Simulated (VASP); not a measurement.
## RbCl: single point with r2SCAN

The system is RbCl.

```
CELL_PARAMETERS angstrom
0.00000 3.30573 3.30573
3.30573 0.00000 3.30573
3.30573 3.30573 0.00000
ATOMIC_POSITIONS crystal
Rb 0.00000 0.00000 0.00000
Cl 0.50000 0.50000 0.50000
```

| Property | Result |
| --- | --- |
| Program | VASP 6.6.1 |
| Task | single point |
| Functional | r2SCAN |
| Potentials or basis | VASP PAW PBE potentials, release 64 (Rb_sv, Cl) |
| Cutoff | 550 eV |
| k mesh | 6 × 6 × 6 |
| Occupations | gaussian, width 0.01 eV |
| Spin | no spin polarisation |
| Dipole correction | no |
| Further INCAR settings | ALGO = Normal; EDIFF = 1e-06; NBANDS = 15 |

* Pressure: 0.0 GPa
* Band gap on the k mesh: 5.56 eV

Levels at points of the mesh, in eV from the valence-band top:
```csv
k point,band 5,band 6,band 7,band 8,band 9,band 10,band 11,band 12
"(0.00, 0.00, 0.00)",-8.17,0.00,0.00,0.00,5.56,8.61,8.61,8.61
"(0.50, 0.00, 0.00)",-8.15,-0.83,-0.32,-0.32,8.18,8.49,10.86,10.86
"(0.50, 0.50, 0.00)",-8.27,-0.33,-0.10,-0.10,6.67,8.85,10.14,10.92
```

It took 82 s on 1 thread of Intel Xeon 8259CL (shared host), peak memory 0.21 GiB.

Caveat: the PAW data sets were made with another functional, which shifts forces and pressure a little. r2SCAN opens gaps a little over a GGA but as a rule still falls short of measured ones.
